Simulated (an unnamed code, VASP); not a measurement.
Two plane-wave programs on Al24H2O37

```xyz
63
Lattice="9.5180 0.0000 0.0000 -4.7590 8.2428 0.0000 0.0000 0.0000 21.5063" Properties=species:S:1:pos:R:3 pbc="T T T"
Al    0.0000    0.0000    4.6652
Al    2.4198    1.3535    6.4581
Al   -0.0414   -0.0238    7.5482
Al    2.3795    1.3738    2.5000
Al    0.0000    2.7476    4.1760
Al   -0.0303    2.7811    6.7987
Al   -2.3795    4.1214    4.6652
Al    0.0146    5.4842    6.5744
Al   -2.4084    4.1281    7.8273
Al    0.0000    5.4952    2.5000
Al   -2.3795    6.8690    4.1760
Al   -2.3877    6.8677    6.8409
Al    4.7590    0.0000    4.6652
Al    7.1184    1.3857    6.5799
Al    4.7608    0.0054    7.8288
Al    7.1385    1.3738    2.5000
Al    4.7590    2.7476    4.1760
Al    4.7172    2.7674    6.8264
Al    2.3795    4.1214    4.6652
Al    4.7080    5.4673    6.5665
Al    2.4425    4.2648    8.4342
Al    4.7590    5.4952    2.5000
Al    2.3795    6.8690    4.1760
Al    2.3555    6.8261    6.8258
O     1.4574    0.0000    3.3380
O    -0.7287    1.2621    3.3380
O     1.6508    2.8593    3.3380
O     3.8468    1.4351    7.6968
O     1.5898    2.7054    7.8008
O     1.6666    0.0984    7.6852
O    -1.4965    2.7535    5.5468
O     0.7406    1.4542    5.5761
O     0.7421    3.9937    5.5528
O    -0.9221    4.1214    3.3380
O    -3.1082    5.3836    3.3380
O    -0.7287    6.9807    3.3380
O     1.5006    5.5133    7.6747
O    -0.8168    6.7671    7.7198
O    -0.7141    4.1644    7.7189
O    -3.8932    6.9046    5.5947
O    -1.6575    5.5800    5.5578
O    -1.6337    8.1332    5.5283
O     6.2164    0.0000    3.3380
O     4.0303    1.2621    3.3380
O     6.4098    2.8593    3.3380
O     8.6585    1.4673    7.7153
O     6.2979    2.6401    7.7245
O     6.4504    0.0342    7.7173
O     3.2678    2.7361    5.5198
O     5.4843    1.4519    5.5577
O     5.5034    4.0285    5.5483
O     3.8369    4.1214    3.3380
O     1.6508    5.3836    3.3380
O     4.0303    6.9807    3.3380
O     6.2338    5.5754    7.7267
O     3.9191    6.7302    7.7260
O     4.0029    4.1613    7.6684
O     0.8929    6.8855    5.5482
O     3.1093    5.6065    5.4992
O     3.1700    8.1730    5.6034
O     2.3324    4.0052   10.1423
H     3.0700    4.2770   10.6993
H     1.5376    2.0921    8.5594
```

Alike in both runs: task single point; functional LDA; k mesh 1 × 1 × 1; occupations gaussian, width 0.03 eV; no spin polarisation.

|  | VASP | unnamed code |
| --- | --- | --- |
| version | VASP 6.6.1 | unnamed code |
| potentials or method | VASP PAW LDA potentials, release 64 (Al, O, H) | scalar-relativistic, plane waves, PAW |
| plane-wave cutoff (eV) | 520 | 420 |
| valence electrons in the cell | 296 | 296 |

|  | VASP | unnamed code | unnamed code less VASP |
| --- | --- | --- | --- |
| rms of the force components (eV/Å) | 1.217 | 1.230 | +0.0123 |

LDA's correlation is that of Perdew and Zunger in VASP and of Perdew and Wang (1992) in the unnamed code.

Run times:

|  | VASP | unnamed code |
| --- | --- | --- |
| wall time | not given | 1.5 s |
| run on | 1 core | 4 threads |
| processor | virtual AMD Turin | AMD EPYC 7R13 (Zen 3) |
| GPUs | none | 1 NVIDIA H100 GPU |
| launch command | `mpirun -np 1 vasp_gam > vasp.out` | not recorded |

Each run was timed once on a shared host, so it is rough. A time includes anything else that the run computed. The unnamed code was a development build. These times show the scale of the cost.
